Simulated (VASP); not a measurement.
# Fe (P6_3/mmc) in VASP: a series of runs, part 2 of 2

VASP 6.6.1. The steps go on from the part before.

### Step 3. Relaxation of cell and atoms, PBE

File INCAR:

```
ALGO = Normal
EDIFF = 1E-7
EDIFFG = -0.01
ENCUT = 600
GGA = PE
IBRION = 2
ISIF = 3
ISMEAR = 0
LASPH = T
LCHARG = F
LREAL = F
LWAVE = F
NELM = 100
NSW = 100
PREC = Accurate
SIGMA = 0.1
```

File KPOINTS:

```
k-points
0
Gamma
  27 27 14
```

File POSCAR:

```
Fe
1.0
    2.4577327204      0.0000000000      0.0000000000
   -1.2288663602      2.1284589715      0.0000000000
    0.0000000000      0.0000000000      3.8973471808
Fe
2
Direct
    0.3333333333      0.6666666667      0.7500000000
    0.6666666667      0.3333333333      0.2500000000
```

Potentials or basis: VASP PAW PBE potentials, release 64 (Fe).

Started as:

```bash
> cat potpaw_PBE.64/Fe/POTCAR > POTCAR
> mpirun -np 1 vasp_std > vasp.out
```

OUTCAR:

```text
EDIFF = 1E-7
   EDIFFG = -0.01
   ENCUT = 600
   GGA = PE
   IBRION = 2
   ISIF = 3
   ISMEAR = 0
   LASPH = T
   LREAL = F
   NELM = 100
   NSW = 100
   PREC = Accurate

 ion  position               nearest neighbor table
   1  0.333  0.667  0.750-   2 2.41   2 2.41   2 2.41   2 2.41   2 2.41   2 2.41
   2  0.667  0.333  0.250-   1 2.41   1 2.41   1 2.41   1 2.41   1 2.41   1 2.41

  LATTYP: Found a hexagonal cell.
 ALAT       =     2.4577327204
 C/A-ratio  =     1.5857489907

  Lattice vectors:

 A1 = (   2.4577327204,   0.0000000000,   0.0000000000)
 A2 = (  -1.2288663602,   2.1284589715,   0.0000000000)
 A3 = (   0.0000000000,   0.0000000000,   3.8973471808)

Analysis of symmetry for initial positions (statically):
=====================================================================
 Subroutine PRICEL returns:
 Original cell was already a primitive cell.

 Routine SETGRP: Setting up the symmetry group for a
 hexagonal supercell.

 Subroutine GETGRP returns: Found 24 space group operations
 (whereof 12 operations were pure point group operations)
 out of a pool of 24 trial point group operations.

The static configuration has the point symmetry D_3d.
 The point group associated with its full space group is D_6h.

Analysis of symmetry for dynamics (positions and initial velocities):
=====================================================================
 Subroutine PRICEL returns:
 Original cell was already a primitive cell.

 Routine SETGRP: Setting up the symmetry group for a
 hexagonal supercell.

 Subroutine GETGRP returns: Found 24 space group operations
 (whereof 12 operations were pure point group operations)
 out of a pool of 24 trial point group operations.

The dynamic configuration has the point symmetry D_3d.
 The point group associated with its full space group is D_6h.

 Subroutine INISYM returns: Found 24 space group operations
 (whereof 12 operations are pure point group operations),
 and found     1 'primitive' translations

----------------------------------------------------------------------------------------

                                     Primitive cell

  volume of cell :      20.3877

  direct lattice vectors                    reciprocal lattice vectors
     2.457732720  0.000000000  0.000000000     0.406879069  0.234911740  0.000000000
    -1.228866360  2.128458972  0.000000000     0.000000000  0.469823480  0.000000000
     0.000000000  0.000000000  3.897347181     0.000000000  0.000000000  0.256584788

  length of vectors
     2.457732720  2.457732720  3.897347181     0.469823480  0.469823480  0.256584788

  position of ions in fractional coordinates (direct lattice)
     0.333333333  0.666666667  0.750000000
     0.666666667  0.333333333  0.250000000

  ion indices of the primitive-cell ions
   primitive index   ion index
                 1           1
                 2           2

----------------------------------------------------------------------------------------

 KPOINTS: k-points

Automatic generation of k-mesh.
 Grid dimensions read from file:
[... 55 lines left out ...]
 SYSTEM =  unknown system
   PREC   = accura    normal or accurate (medium, high low for compatibility)
   ISTART =      0    job   : 0-new  1-cont  2-samecut
   ICHARG =      2    charge: 1-file 2-atom 10-const
   ISPIN  =      1    spin polarized calculation?
   LNONCOLLINEAR =      F non collinear calculations
   LSORBIT =      F    spin-orbit coupling
   LASPH  =      T    aspherical Exc in radial PAW
   ENCUT  =  600.0 eV  44.10 Ry    6.64 a.u.   4.91  4.91  7.78*2*pi/ulx,y,z
   NELM   =    100;   NELMIN=  2; NELMDL= -5     # of ELM steps
   EDIFF  = 0.1E-06   stopping-criterion for ELM
   LREAL  =      F    real-space projection
   EDIFFG = -.1E-01   stopping-criterion for IOM
   NSW    =    100    number of steps for IOM
   IBRION =      2    ionic relax: 0-MD 1-quasi-New 2-CG
   NFREE  =      1    steps in history (QN), initial steepest desc. (CG)
   ISIF   =      3    stress and relaxation
   ISYM   =      2    0-nonsym 1-usesym 2-fastsym
   POTIM  = 0.5000    time-step for ionic-motion
   TEBEG  =    0.0;   TEEND  =   0.0 temperature during run
   PSTRESS=    0.0 pullay stress
   NELECT =      16.0000    total number of electrons
   NUPDOWN=      -1.0000    fix difference up-down
   EMIN   =  10.00;   EMAX   =-10.00  energy-range for DOS
   EFERMI =   0.00;   METHOD = LEGACY
   ISMEAR =     0;   SIGMA  =   0.10  broadening in eV -4-tet -1-fermi 0-gaus
   EFERMI_NEDOS =   21; number of points for ismear=-14 and -15
   IALGO  =     38    algorithm
   IMIX   =      4    mixing-type and parameters
     AMIX     =   0.40;   BMIX     =  1.00
     AMIX_MAG =   1.60;   BMIX_MAG =  1.00
  volume/ion in A,a.u.               =      10.19        68.79
  Fermi-wavevector in a.u.,A,eV,Ry     =   1.510052  2.853584 31.024768  2.280256
  Thomas-Fermi vector in A             =   2.620293
   LORBIT       =      0    0 simple, 1 ext, 2 COOP (PROOUT), +10 PAW based schemes
   GGA     = PE    functional components
   LHFCALC =     F    Hartree Fock is set to
   AEXX    =    0.0000 exact exchange contribution
   IVDW    =     0    specifies the selected vdW correction
   LEPSILON=     F    determine dielectric tensor
   LRPA    =     F    only Hartree local field effects (RPA)
 conjugate gradient relaxation of ions
 non-spin polarized calculation
 Gauss-broadening in eV      SIGMA  =   0.10
  energy-cutoff  :      600.00
  volume of cell :       20.39
 maximum number of plane-waves:       703
 NGX is ok and might be reduce to    20

--------------------------------------- Ionic step        1  -------------------------------------------

 number of electron      15.9999995 magnetization

 Free energy of the ion-electron system (eV)
  ---------------------------------------------------
  ext. energy  EPLUGINS =         0.00000000
  ---------------------------------------------------
  free energy    TOTEN  =       -16.31264209 eV

  energy without entropy =      -16.29924375  energy(sigma->0) =      -16.30594292

------------------------ aborting loop because EDIFF is reached ----------------------------------------

  FORCE on cell =-STRESS in cart. coord.  units (eV):
  Direction    XX          YY          ZZ          XY          YZ          ZX
  --------------------------------------------------------------------------------------
  -------------------------------------------------------------------------------------
  Total       -0.0143971     -0.0143971     -0.2107949      0.0000000      0.0000000      0.0000000
  in kB       -1.1313972     -1.1313972    -16.5653870      0.0000000      0.0000000      0.0000000
  external PRESSURE =      -6.2760605 kB  Pullay stress =       0.0000000 kB
[... 131 lines left out ...]
--------------------------------------- Ionic step        5  -------------------------------------------

 number of electron      15.9999994 magnetization

 Free energy of the ion-electron system (eV)
  ---------------------------------------------------
  ext. energy  EPLUGINS =         0.00000000
  ---------------------------------------------------
  free energy    TOTEN  =       -16.31296500 eV

  energy without entropy =      -16.29967897  energy(sigma->0) =      -16.30632199

 E-fermi :   6.9260     XC(G=0): -13.8029

 val. band max:        6.9230950244   @ k =   0.3333   0.3333   0.2857
 cond. band min:       6.9262131410   @ k =   0.2963   0.2963   0.2857
 fundamental gap:      0.0031181166
 Fermi energy:         6.9260151168

 k-point     1 :       0.0000    0.0000    0.0000
  band No.  band energies     occupation
      1      -1.9982      2.00000
      2       1.9863      2.00000
      3       5.2704      2.00000
      4       5.2704      2.00000
      5       5.4032      2.00000
      6       5.7372      2.00000
      7       5.7372      2.00000
      8       6.0762      2.00000
      9       6.0762      2.00000
     10       7.4768      0.00000
     11       7.6356      0.00000
     12       7.6356      0.00000
[... 331 lines left out ...]
 k-point    24 :       0.3704    0.0370    0.0000
  band No.  band energies     occupation
      1       1.9543      2.00000
      2       2.6966      2.00000
      3       3.0121      2.00000
      4       4.4682      2.00000
      5       5.0543      2.00000
      6       5.4936      2.00000
      7       5.6837      2.00000
      8       7.4476      0.00000
      9       7.5571      0.00000
     10       7.9715      0.00000
     11       8.1623      0.00000
     12      14.2609      0.00000

 [... further k-points ...]

------------------------ aborting loop because EDIFF is reached ----------------------------------------

  FORCE on cell =-STRESS in cart. coord.  units (eV):
  Direction    XX          YY          ZZ          XY          YZ          ZX
  --------------------------------------------------------------------------------------
  -------------------------------------------------------------------------------------
  Total        0.0030127      0.0030127      0.0030938      0.0000000      0.0000000      0.0000000
  in kB        0.2372790      0.2372790      0.2436692      0.0000000      0.0000000      0.0000000
  external PRESSURE =       0.2394091 kB  Pullay stress =       0.0000000 kB
[... 17 lines left out ...]
  FREE ENERGIE OF THE ION-ELECTRON SYSTEM (eV)
  ---------------------------------------------------
  free  energy   TOTEN  =       -16.3129650007 eV

  energy  without entropy=      -16.2996789702  energy(sigma->0) =      -16.30632199

 reached required accuracy - stopping structural energy minimisation
```

Run time: 5.9 min. Hardware: 1 thread of AMD EPYC 7R43 (Zen 3), shared host; peak memory 0.26 GiB.

What came out:

| Property | Result |
| --- | --- |
| Free energy | -16.3130 eV |
| Relaxed volume | 10.17 Å³/atom |
| Relaxed cell | a = 2.459 Å, b = 2.459 Å, c = 3.885 Å, α = 90.00°, β = 90.00°, γ = 120.00° |
| Space group after relaxing (to 0.05 Å) | P6_3/mmc (No. 194) |
| Energy gained by relaxing | 0.2 meV/atom |
| Ionic steps | 5 |
| Pressure after relaxing | 0.0 GPa |
| Band gap on the k mesh | zero (band 8 reaches 7.83 eV, above the bottom of band 9 at 5.92 eV) |

Step by step:
```
step  energy change (eV)  largest force (eV/Å)  pressure (GPa)  volume (Å³)
   1              0.0000                0.0000           -0.63        20.39
   2             -0.0001                0.0000            1.08        20.27
   3             -0.0003                0.0000            0.27        20.33
   4             -0.0003                0.0000           -0.15        20.36
   5             -0.0003                0.0000            0.02        20.34
```

Final structure:
```
Fe
1.0
     2.45881    0.00000    0.00000
    -1.22941    2.12940    0.00000
     0.00000    0.00000    3.88527
Fe
2
Direct
  0.33333 0.66667 0.75000
  0.66667 0.33333 0.25000
```

Caveat: the run has no spin polarisation. Spin polarisation is off, so any magnetic state and its effect on volume and gap are missing.

### Step 4. Single point, PBE

This run uses another cell than the first one: it holds 4 atoms, not 2.

File INCAR:

```
SYSTEM = Fe
ALGO = Normal ; EDIFF = 1E-6
ENCUT = 600 ; GGA = PE
GGA_COMPAT = .False. ; ISIF = 2
ISMEAR = 0 ; LASPH = .True.
LCHARG = .False. ; LREAL = .False.
LWAVE = .False. ; NBANDS = 40
NELM = 120 ; PREC = Accurate
SIGMA = 0.1
```

File KPOINTS:

```
k-points
0
Gamma
  9 9 2
  0 0 0
```

File POSCAR:

```
Fe
1.0
    3.7192409364      0.0000000000      0.0000000000
   -1.8596204682      3.2209571338      0.0000000000
    0.0000000000      0.0000000000      4.2684395811
Fe
4
Direct
    0.0000000000      0.0000000000      0.2500000000
    0.0000000000      0.0000000000      0.7500000000
    0.3333333333      0.6666666667      0.7500000000
    0.6666666667      0.3333333333      0.2500000000
```

Potentials or basis: VASP PAW PBE potentials, release 64 (Fe_sv).

Started as:

```bash
> cat potpaw_PBE.64/Fe_sv/POTCAR > POTCAR
> mpirun -np 1 vasp_std > vasp.out
```

OUTCAR:

```text
SYSTEM = Fe
   EDIFF = 1E-6
   ENCUT = 600
   GGA = PE
   ISIF = 2
   ISMEAR = 0
   LASPH = .True.
   LREAL = .False.
   NELM = 120
   PREC = Accurate

 ion  position               nearest neighbor table
   1  0.000  0.000  0.250-   2 2.13   2 2.13   4 2.15   4 2.15   4 2.15
   2  0.000  0.000  0.750-   1 2.13   1 2.13   3 2.15   3 2.15   3 2.15
   3  0.333  0.667  0.750-   2 2.15   2 2.15   2 2.15
   4  0.667  0.333  0.250-   1 2.15   1 2.15   1 2.15

  LATTYP: Found a hexagonal cell.
 ALAT       =     3.7192409364
[... 1230 lines left out ...]
  Direction    XX          YY          ZZ          XY          YZ          ZX
  --------------------------------------------------------------------------------------
  -------------------------------------------------------------------------------------
  Total       -0.9124255     -0.9124255     -1.0444108      0.0000000     -0.0000000      0.0000000
  in kB      -28.5890426    -28.5890426    -32.7245392      0.0000000     -0.0000000      0.0000000
  external PRESSURE =     -29.9675415 kB  Pullay stress =       0.0000000 kB

 VOLUME and BASIS-vectors are now :
 -----------------------------------------------------------------------------
  energy-cutoff  :      600.00
  volume of cell :       51.13
      direct lattice vectors                 reciprocal lattice vectors
     3.719240936  0.000000000  0.000000000     0.268872067  0.155233361  0.000000000
    -1.859620468  3.220957134  0.000000000     0.000000000  0.310466721  0.000000000
     0.000000000  0.000000000  4.268439581     0.000000000  0.000000000  0.234277651

 POSITION                                       TOTAL-FORCE (eV/Angst)
 -----------------------------------------------------------------------------------
      0.00000      0.00000      1.06711         0.000000      0.000000     -0.000000
      0.00000      0.00000      3.20133        -0.000000     -0.000000     -0.000000
     -0.00000      2.14730      3.20133         0.000000      0.000000     -0.000000
      1.85962      1.07365      1.06711        -0.000000     -0.000000      0.000000
 -----------------------------------------------------------------------------------
    total drift:                                0.000000     -0.000000      0.000000

  FREE ENERGIE OF THE ION-ELECTRON SYSTEM (eV)
  ---------------------------------------------------
  free  energy   TOTEN  =       -28.6889832245 eV

  energy  without entropy=      -28.6449951176  energy(sigma->0) =      -28.66698917
```

Wall time 76 s (1 thread of Intel Xeon 6975P-C (Granite Rapids), shared host); peak memory 0.19 GiB.

What came out:

```
Free energy            : -28.6890 eV
Pressure               : -3.0 GPa
Band gap on the k mesh : zero (band 32 reaches 10.98 eV, above the bottom of band 33 at 10.28 eV)
```

Stress tensor (GPa, compression positive):
```
-2.86  0.00  0.00
 0.00 -2.86  0.00
 0.00  0.00 -3.27
```

Levels at points of the mesh, in eV from the Fermi level:
```tsv
k point	band 30	band 31	band 32	band 33	band 34	band 35
(0.00, 0.00, 0.00)	-1.17	-1.17	-0.53	-0.08	0.24	0.24
(0.00, 0.00, 0.50)	-0.98	-0.98	-0.98	-0.17	-0.17	-0.03
```

Caveat: the k points lie up to 0.74 Å⁻¹ apart; the run has no spin polarisation. Spin polarisation is off, so any magnetic state and its effect on volume and gap are missing.

### Step 5. The runs side by side

| task | potentials or basis | cell | k mesh | cutoff (eV) | second run | gap on the mesh (eV) | pressure (GPa) |
| --- | --- | --- | --- | --- | --- | --- | --- |
| single point | VASP PAW PBE potentials, release 64 (Fe) | a = 2.461, b = 2.461, c = 3.890 Å, angles 90.0, 90.0, 120.0°, 2 atoms | 27 × 27 × 14 | 520 | - | none | -0.7 |
| relaxation of cell and atoms | VASP PAW PBE potentials, release 64 (Fe) | relaxed from a = 2.458, b = 2.458, c = 3.897 Å, angles 90.0, 90.0, 120.0°, 2 atoms | 27 × 27 × 14 | 600 | - | none | 0.0 |
| single point | VASP PAW PBE potentials, release 64 (Fe_sv) | a = 3.719, b = 3.719, c = 4.268 Å, angles 90.0, 90.0, 120.0°, 4 atoms | 9 × 9 × 2 | 600 | valence_matched | none | -3.0 |

Alike in all rows: level PBE; no spin polarisation; smearing gaussian 0.1 eV.

Caveats: some runs use coarse meshes; the run has no spin polarisation.

Total energies depend on the potentials used, so only differences within one code and one set of settings carry meaning.
